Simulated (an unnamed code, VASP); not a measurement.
**Al4Cl in VASP and in the unnamed code**

File INCAR:

```
  PREC = Accurate
  ENCUT = 520
  EDIFF = 1E-6
  ISMEAR = 0
  SIGMA = 0.1
  LREAL = False
  LASPH = True
  NELM = 60
  ALGO = Normal
  ISIF = 2
  LWAVE = False
  LCHARG = False
  GGA = PE
  NBANDS = 18
```

Contents of KPOINTS:

```
Automatic mesh
0
Gamma
  6 6 6
```

Contents of POSCAR:

```
Al4Cl
1.0
   -2.1756775000      2.1756775000      5.3329403600
    2.1756775000     -2.1756775000      5.3329403600
    2.1756775000      2.1756775000     -5.3329403600
Al Cl
4 1
Direct
    0.2500000000      0.7500000000      0.5000000000
    0.7500000000      0.2500000000      0.5000000000
    0.3848880500      0.3848880500      0.0000000000
    0.6151119500      0.6151119500      0.0000000000
    0.0000000000      0.0000000000      0.0000000000
```

Input for the unnamed code:

```yaml
crystal:
  lattice:
    - [-2.1756775, 2.1756775, 5.33294036]
    - [2.1756775, -2.1756775, 5.33294036]
    - [2.1756775, 2.1756775, -5.33294036]
  atoms:
    - { symbol: Al, position: [0.25, 0.75, 0.5] }
    - { symbol: Al, position: [0.75, 0.25, 0.5] }
    - { symbol: Al, position: [0.38488805, 0.38488805, 0.0] }
    - { symbol: Al, position: [0.61511195, 0.61511195, 0.0] }
    - { symbol: Cl, position: [0.0, 0.0, 0.0] }
basis:
  ecutwfc: 420
kpoints:
  mp_grid: { grid: [6, 6, 6] }
hamiltonian:
  xc: pbe
scf:
  occupations: { method: gaussian, width: 0.1 }
  lower_state_search: "off"
output:
  forces: true
  stress: true
  eigenvalues: true
```

Change from the starting cell: species swapped into the SrIn4 type (I4/mmm, No. 139).

Alike in both runs: task single point; functional PBE; k mesh 6 × 6 × 6; occupations gaussian, width 0.1 eV; no spin polarisation.

```csv
,VASP,unnamed code
version,VASP 6.6.1,unnamed code
potentials or method,"VASP PAW PBE potentials, release 64 (Al, Cl)","scalar-relativistic, plane waves, PAW"
plane-wave cutoff (eV),520,420
valence electrons in the cell,19,19
```

|  | VASP | unnamed code | unnamed code less VASP |
| --- | --- | --- | --- |
| gap on the k mesh at the Fermi level (eV) | none | none | - |
| pressure (GPa) | 5.6 | 5.6 | +0.04 |
| traceless stress, the component that is largest in VASP (GPa) | 4.45 | 4.45 | 0.000 |
| rms of the force components (eV/Å) | 0.122 | 0.122 | +0.0001 |

Atom by atom the forces differ by 0.000 eV/Å (rms over components). A gap of «none» marks a metal or a gap that the smearing closes.

Run times:

- unnamed code: 5.5 s of wall time on 1 thread of an Intel Xeon at 2.5 GHz (Skylake/Cascade Lake), started by `dft run input.yaml --threads 1 --pin off --max-ram 2560MiB --backend cpu --events-out ev --progress --plain --runs-dir out`.

Each run was timed once on a shared host, so it is rough. A time includes anything else that the run computed. The unnamed code was a development build.
